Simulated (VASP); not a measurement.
# Sr5Ti5Pt8O15 (an interface model) in VASP: further runs

Sr5Ti5Pt8O15 (an interface model) is run at these levels: PBE; tasks: single point.

All numbers are computed with VASP 6.6.1; they aren't measurements. Logs are shortened: lines on timing, memory, paths and dates and some standing lists are left out, and cuts for length are marked.

## Step 1: The cell of the first run

The cell holds layers of an interface, 33 atoms: a = 3.936 Å, b = 3.936 Å, c = 29.262 Å, α = 90.00°, β = 90.00°, γ = 90.00°.

## Step 2: Single point, PBE

INCAR reads:

```
PREC = Accurate
ENCUT = 520
EDIFF = 1E-6
ISMEAR = 0
SIGMA = 0.1
LREAL = Auto
LASPH = T
NELM = 100
ALGO = Normal
ISIF = 2
LWAVE = F
LCHARG = T
GGA = PE
LELF = T
LVHAR = T
NBANDS = 162
LUSENCCL = F
```

KPOINTS reads:

```
regular mesh
0
Gamma
  9 9 1
```

POSCAR reads:

```
Sr5Ti5Pt8O15
1.0
    3.9364226088      0.0000000000      0.0000000000
    0.0000000000      3.9364226088      0.0000000000
    0.0000000000      0.0000000000     29.2618800386
Ti O Sr Pt
5 15 5 8
Direct
    0.5000244473      0.5000000000      0.0136688851
    0.5000173284      0.5000000000      0.1505131598
    0.5000202460      0.5000000000      0.2872360371
    0.5000186518      0.5000000000      0.4240971186
    0.5000176739      0.5000000000      0.5620760646
    0.0000212798      0.5000000000      0.0116439996
    0.5000231742      0.0000000000      0.0116439995
    0.5000183863      0.5000000000      0.0765297039
    0.0000132956      0.5000000000      0.1448357672
    0.5000082120      0.0000000000      0.1448357663
    0.5000175507      0.5000000000      0.2131411253
    0.0000206738      0.5000000000      0.2815535956
    0.5000230764      0.0000000000      0.2815535954
    0.5000197056      0.5000000000      0.3498733482
    0.0000187787      0.5000000000      0.4184044085
    0.5000186237      0.0000000000      0.4184044084
    0.5000181655      0.5000000000      0.4866464946
    0.0000177199      0.5000000000      0.5561830009
    0.5000177564      0.0000000000      0.5561830009
    0.5000174120      0.5000000000      0.6239075086
    0.0000224979      0.0000000000      0.0822629134
    0.0000179929      0.0000000000      0.2190951735
    0.0000194158      0.0000000000      0.3558179270
    0.0000179803      0.0000000000      0.4923069946
    0.0000174870      0.0000000000      0.6264251155
    0.5000270039      0.5000000000      0.7313182734
    1.0000271852      1.0000000000      0.7341027052
    0.0000264797      0.5000000000      0.8001707400
    0.5000267741      1.0000000000      0.8001707400
   -0.4999737876      0.5000000000      0.8687253348
    0.0000266585      1.0000000000      0.8684198410
   -0.9999710761      0.5000000000      0.9386449525
   -0.4999737551      1.0000000000      0.9386449525
```

Potentials or basis: VASP PAW PBE potentials, release 64 (Ti_sv, O, Sr_sv, Pt).

On the command line:

```
cat potpaw_PBE.64/Ti_sv/POTCAR potpaw_PBE.64/O/POTCAR potpaw_PBE.64/Sr_sv/POTCAR potpaw_PBE.64/Pt/POTCAR > POTCAR
mpirun -np 1 vasp_std > vasp.out
```

OUTCAR:

```text
PREC = Accurate
   ENCUT = 520
   EDIFF = 1E-6
   ISMEAR = 0
   LREAL = Auto
   LASPH = T
   NELM = 100
   ISIF = 2
   GGA = PE

 ion  position               nearest neighbor table
   1  0.500  0.500  0.014-   8 1.84   6 1.97   7 1.97   7 1.97   6 1.97  32 2.95  33 2.95  33 2.95
                            32 2.95  21 3.43  21 3.43  21 3.43  21 3.43
   2  0.500  0.500  0.151-  11 1.83   9 1.98  10 1.98  10 1.98   9 1.98   8 2.16  21 3.43  21 3.43
                            21 3.43  21 3.43  22 3.43  22 3.43  22 3.43  22 3.43
   3  0.500  0.500  0.287-  14 1.83  12 1.98  13 1.98  13 1.98  12 1.98  11 2.17  22 3.42  22 3.42
                            22 3.42  22 3.42  23 3.43  23 3.43  23 3.43  23 3.43
   4  0.500  0.500  0.424-  17 1.83  15 1.98  16 1.98  16 1.98  15 1.98  14 2.17  24 3.43  24 3.43
                            24 3.43  24 3.43  23 3.43  23 3.43  23 3.43  23 3.43
   5  0.500  0.500  0.562-  20 1.81  18 1.98  19 1.98  19 1.98  18 1.98  17 2.21  25 3.36  25 3.36
                            25 3.36  25 3.36  24 3.45  24 3.45  24 3.45  24 3.45
   6  0.000  0.500  0.012-   1 1.97   1 1.97  32 2.14  21 2.85  21 2.85
   7  0.500  0.000  0.012-   1 1.97   1 1.97  33 2.14  21 2.85  21 2.85
   8  0.500  0.500  0.077-   1 1.84   2 2.16  21 2.79  21 2.79  21 2.79  21 2.79
   9  0.000  0.500  0.145-   2 1.98   2 1.98  21 2.69  21 2.69  22 2.93  22 2.93
  10  0.500  0.000  0.145-   2 1.98   2 1.98  21 2.69  21 2.69  22 2.93  22 2.93
  11  0.500  0.500  0.213-   2 1.83   3 2.17  22 2.79  22 2.79  22 2.79  22 2.79
  12  0.000  0.500  0.282-   3 1.98   3 1.98  22 2.69  22 2.69  23 2.93  23 2.93
  13  0.500  0.000  0.282-   3 1.98   3 1.98  22 2.69  22 2.69  23 2.93  23 2.93
  14  0.500  0.500  0.350-   3 1.83   4 2.17  23 2.79  23 2.79  23 2.79  23 2.79
[... 18 lines left out ...]
  27  0.000  0.000  0.734-  29 2.76  28 2.76  28 2.76  29 2.76  26 2.78  26 2.78  26 2.78  26 2.78
                            25 3.15
  28  0.000  0.500  0.800-  27 2.76  27 2.76  29 2.78  29 2.78  29 2.78  29 2.78  31 2.80  31 2.80
                            30 2.81  30 2.81  26 2.82  26 2.82
  29  0.500  0.000  0.800-  27 2.76  27 2.76  28 2.78  28 2.78  28 2.78  28 2.78  31 2.80  31 2.80
                            30 2.81  30 2.81  26 2.82  26 2.82
  30  0.500  0.500  0.869-  31 2.78  31 2.78  31 2.78  31 2.78  28 2.81  29 2.81  29 2.81  28 2.81
                            32 2.84  33 2.84  33 2.84  32 2.84
  31  0.000  0.000  0.868-  30 2.78  30 2.78  30 2.78  30 2.78  29 2.80  28 2.80  28 2.80  29 2.80
                            33 2.85  32 2.85  32 2.85  33 2.85
  32  0.000  0.500  0.939-   6 2.14  33 2.78  33 2.78  33 2.78  33 2.78  30 2.84  30 2.84  31 2.85
                            31 2.85   1 2.95   1 2.95
  33  0.500  0.000  0.939-   7 2.14  32 2.78  32 2.78  32 2.78  32 2.78  30 2.84  30 2.84  31 2.85
                            31 2.85   1 2.95   1 2.95

  LATTYP: Found a simple tetragonal cell.
 ALAT       =     3.9364226088
 C/A-ratio  =     7.4336225925

  Lattice vectors:

 A1 = (   3.9364226088,   0.0000000000,   0.0000000000)
 A2 = (   0.0000000000,   3.9364226088,   0.0000000000)
 A3 = (   0.0000000000,   0.0000000000,  29.2618800386)

Analysis of symmetry for initial positions (statically):
=====================================================================
 Subroutine PRICEL returns:
 Original cell was already a primitive cell.

 Routine SETGRP: Setting up the symmetry group for a
 simple tetragonal supercell.

 Subroutine GETGRP returns: Found  2 space group operations
 (whereof  2 operations were pure point group operations)
 out of a pool of 16 trial point group operations.

The static configuration has the point symmetry C_1h.

Analysis of symmetry for dynamics (positions and initial velocities):
=====================================================================
 Subroutine PRICEL returns:
 Original cell was already a primitive cell.

 Routine SETGRP: Setting up the symmetry group for a
 simple tetragonal supercell.

 Subroutine GETGRP returns: Found  2 space group operations
 (whereof  2 operations were pure point group operations)
 out of a pool of 16 trial point group operations.

The dynamic configuration has the point symmetry C_1h.

 Subroutine INISYM returns: Found  2 space group operations
 (whereof  2 operations are pure point group operations),
 and found     1 'primitive' translations

----------------------------------------------------------------------------------------

                                     Primitive cell

  volume of cell :     453.4252

  direct lattice vectors                    reciprocal lattice vectors
     3.936422609  0.000000000  0.000000000     0.254037765  0.000000000  0.000000000
     0.000000000  3.936422609  0.000000000     0.000000000  0.254037765  0.000000000
     0.000000000  0.000000000 29.261880039     0.000000000  0.000000000  0.034174154

  length of vectors
     3.936422609  3.936422609 29.261880039     0.254037765  0.254037765  0.034174154

  position of ions in fractional coordinates (direct lattice)
     0.500024447  0.500000000  0.013668885
     0.500017328  0.500000000  0.150513160
     0.500020246  0.500000000  0.287236037
     0.500018652  0.500000000  0.424097119
     0.500017674  0.500000000  0.562076065
     0.000021280  0.500000000  0.011644000
[... 25 lines left out ...]
     0.000028924  0.500000000  0.938644952
     0.500026245  0.000000000  0.938644952

  ion indices of the primitive-cell ions
   primitive index   ion index
                 1           1
                 2           2
                 3           3
                 4           4
                 5           5
                 6           6
[... 25 lines left out ...]
                32          32
                33          33

----------------------------------------------------------------------------------------

 KPOINTS: regular mesh

Automatic generation of k-mesh.
 Grid dimensions read from file:
 generate k-points for:    9    9    1

 Generating k-lattice:

  Cartesian coordinates                     Fractional coordinates (reciprocal lattice)
     0.028226418  0.000000000  0.000000000     0.111111111  0.000000000  0.000000000
     0.000000000  0.028226418  0.000000000     0.000000000  0.111111111  0.000000000
     0.000000000  0.000000000  0.034174154     0.000000000  0.000000000  1.000000000

  Length of vectors
     0.028226418  0.028226418  0.034174154

  Shift w.r.t. Gamma in fractional coordinates (k-lattice)
     0.000000000  0.000000000  0.000000000

 Subroutine IBZKPT returns following result:
 ===========================================

 Found     25 irreducible k-points:

 Following reciprocal coordinates:
            Coordinates               Weight
  0.000000  0.000000  0.000000      1.000000
  0.111111  0.000000  0.000000      2.000000
  0.000000  0.111111  0.000000      2.000000
  0.222222  0.000000  0.000000      2.000000
  0.000000  0.222222  0.000000      2.000000
  0.333333  0.000000  0.000000      2.000000
[... 16 lines left out ...]
  0.444444  0.333333  0.000000      4.000000
 -0.333333  0.444444  0.000000      4.000000
   k-points           NKPTS =     25   k-points in BZ     NKDIM =     25   number of bands    NBANDS=    162
   number of dos      NEDOS =    301   number of ions     NIONS =     33
   total plane-waves  NPLWV = 201600
   dimension x,y,z NGX =    30 NGY =   30 NGZ =  224
   dimension x,y,z NGXF=    60 NGYF=   60 NGZF=  448
   ions per type =               5  15   5   8
   NGX,Y,Z   is equivalent  to a cutoff of  12.67, 12.67, 12.73 a.u.
   NGXF,Y,Z  is equivalent  to a cutoff of  25.34, 25.34, 25.45 a.u.
 SYSTEM =  unknown system
   PREC   = accura    normal or accurate (medium, high low for compatibility)
   ISTART =      0    job   : 0-new  1-cont  2-samecut
   ICHARG =      2    charge: 1-file 2-atom 10-const
   ISPIN  =      1    spin polarized calculation?
   LNONCOLLINEAR =      F non collinear calculations
   LSORBIT =      F    spin-orbit coupling
   LASPH  =      T    aspherical Exc in radial PAW
   ENCUT  =  520.0 eV  38.22 Ry    6.18 a.u.   7.32  7.32 54.41*2*pi/ulx,y,z
   NELM   =    100;   NELMIN=  2; NELMDL= -5     # of ELM steps
   EDIFF  = 0.1E-05   stopping-criterion for ELM
   LREAL  =      T    real-space projection
   EDIFFG = 0.1E-04   stopping-criterion for IOM
   NSW    =      0    number of steps for IOM
   IBRION =     -1    ionic relax: 0-MD 1-quasi-New 2-CG
   NFREE  =      0    steps in history (QN), initial steepest desc. (CG)
   ISIF   =      2    stress and relaxation
   ISYM   =      2    0-nonsym 1-usesym 2-fastsym
   POTIM  = 0.5000    time-step for ionic-motion
   TEBEG  =    0.0;   TEEND  =   0.0 temperature during run
   PSTRESS=    0.0 pullay stress
   NELECT =     280.0000    total number of electrons
   NUPDOWN=      -1.0000    fix difference up-down
   EMIN   =  10.00;   EMAX   =-10.00  energy-range for DOS
   EFERMI =   0.00;   METHOD = LEGACY
   ISMEAR =     0;   SIGMA  =   0.10  broadening in eV -4-tet -1-fermi 0-gaus
   EFERMI_NEDOS =   21; number of points for ismear=-14 and -15
   IALGO  =     38    algorithm
   IMIX   =      4    mixing-type and parameters
     AMIX     =   0.40;   BMIX     =  1.00
     AMIX_MAG =   1.60;   BMIX_MAG =  1.00
  volume/ion in A,a.u.               =      13.74        92.72
  Fermi-wavevector in a.u.,A,eV,Ry     =   1.394095  2.634457 26.442925  1.943500
  Thomas-Fermi vector in A             =   2.517677
   LORBIT       =      0    0 simple, 1 ext, 2 COOP (PROOUT), +10 PAW based schemes
   GGA     = PE    functional components
   LHFCALC =     F    Hartree Fock is set to
   AEXX    =    0.0000 exact exchange contribution
   IVDW    =     0    specifies the selected vdW correction
   LEPSILON=     F    determine dielectric tensor
   LRPA    =     F    only Hartree local field effects (RPA)
 non-spin polarized calculation
 Gauss-broadening in eV      SIGMA  =   0.10
  energy-cutoff  :      520.00
  volume of cell :      453.43
 maximum number of plane-waves:     12309
 NGX is ok and might be reduce to    30

 number of electron     279.9999985 magnetization

 Free energy of the ion-electron system (eV)
  ---------------------------------------------------
  ext. energy  EPLUGINS =         0.00000000
  ---------------------------------------------------
  free energy    TOTEN  =      -245.73973528 eV

  energy without entropy =     -245.66557828  energy(sigma->0) =     -245.70265678

 E-fermi :   6.3375     XC(G=0): -11.4232

 val. band max:        6.3223733597   @ k =  -0.2222   0.3333   0.0000
 cond. band min:       6.3524965930   @ k =   0.0000   0.1111   0.0000
 fundamental gap:      0.0301232333
 Fermi energy:         6.3374533483

 k-point     1 :       0.0000    0.0000    0.0000
  band No.  band energies     occupation
      1     -51.6330      2.00000
      2     -51.5838      2.00000
      3     -51.5337      2.00000
      4     -51.4715      2.00000
      5     -51.3211      2.00000
      6     -28.4155      2.00000
[... 3709 lines left out ...]
    151       8.7147      0.00000
    152       8.8207      0.00000

 [... further k-points ...]

 [bands above 152 left out]

------------------------ aborting loop because EDIFF is reached ----------------------------------------

  FORCE on cell =-STRESS in cart. coord.  units (eV):
  Direction    XX          YY          ZZ          XY          YZ          ZX
  --------------------------------------------------------------------------------------
  -------------------------------------------------------------------------------------
  Total       -4.8566257     -4.8532913      0.8705365      0.0000000      0.0000000     -0.0025240
  in kB      -17.1608800    -17.1490978      3.0760393      0.0000000      0.0000000     -0.0089185
  external PRESSURE =     -10.4113128 kB  Pullay stress =       0.0000000 kB

 VOLUME and BASIS-vectors are now :
 -----------------------------------------------------------------------------
  energy-cutoff  :      520.00
  volume of cell :      453.43
      direct lattice vectors                 reciprocal lattice vectors
     3.936422609  0.000000000  0.000000000     0.254037765  0.000000000  0.000000000
     0.000000000  3.936422609  0.000000000     0.000000000  0.254037765  0.000000000
     0.000000000  0.000000000 29.261880039     0.000000000  0.000000000  0.034174154

 POSITION                                       TOTAL-FORCE (eV/Angst)
 -----------------------------------------------------------------------------------
      1.96831      1.96821      0.39998        -0.000645      0.000000     -0.062629
      1.96828      1.96821      4.40430        -0.000454      0.000000     -0.048637
      1.96829      1.96821      8.40507        -0.000573      0.000000     -0.077930
      1.96828      1.96821     12.40988         0.005637      0.000000     -0.062318
      1.96828      1.96821     16.44740        -0.000494      0.000000     -0.087679
      0.00008      1.96821      0.34073         0.000966      0.000000      0.003965
[... 25 lines left out ...]
      0.00011      1.96821     27.46652        -0.000068      0.000000     -0.044608
      1.96831      0.00000     27.46652        -0.000004      0.000000     -0.044603
 -----------------------------------------------------------------------------------
    total drift:                                0.008078     -0.000000      0.023582

  FREE ENERGIE OF THE ION-ELECTRON SYSTEM (eV)
  ---------------------------------------------------
  free  energy   TOTEN  =      -245.7397352770 eV

  energy  without entropy=     -245.6655782761  energy(sigma->0) =     -245.70265678
```

Wall time 11 min (1 × NVIDIA H100 80GB with 1 thread of Intel Xeon 8481C, shared host); peak memory 2.1 GiB.

Results:

```
Free energy            : -245.7397 eV
Pressure               : -1.0 GPa
Largest force          : 0.097 eV/Å
Band gap on the k mesh : zero (bands 140 and 141 overlap by 0.59 eV)
```

Forces in eV/Å, atoms in the order of the input:
```
Ti  -0.001  0.000 -0.063
Ti   0.000  0.000 -0.049
Ti  -0.001  0.000 -0.078
Ti   0.006  0.000 -0.062
Ti   0.000  0.000 -0.088
O    0.001  0.000  0.004
O    0.001  0.000  0.005
O    0.000  0.000  0.073
O    0.000  0.000  0.006
O    0.000  0.000  0.006
O    0.000  0.000  0.072
O    0.000  0.000  0.014
O    0.000  0.000  0.014
O    0.000  0.000  0.070
O    0.000  0.000  0.004
O    0.000  0.000  0.004
O    0.000  0.000  0.067
O    0.000  0.000 -0.003
O    0.000  0.000 -0.003
O    0.000  0.000  0.097
Sr   0.000  0.000 -0.021
Sr   0.000  0.000 -0.025
Sr   0.000  0.000 -0.021
Sr   0.000  0.000 -0.015
Sr   0.000  0.000  0.025
Pt   0.000  0.000  0.019
Pt   0.000  0.000  0.029
Pt   0.000  0.000  0.001
Pt   0.000  0.000  0.001
Pt   0.000  0.000  0.005
Pt   0.000  0.000  0.001
Pt   0.000  0.000 -0.045
Pt   0.000  0.000 -0.045
```

Caveat: spin-orbit coupling is left out, which moves the levels of the heavy elements; semilocal functionals often make such compounds metallic where correlation or magnetic order opens a gap, which also shifts bond lengths.

(Part 1 of 2 ends here.)

The gap in the log of VASP goes by the Fermi energy; the results here count the filled bands.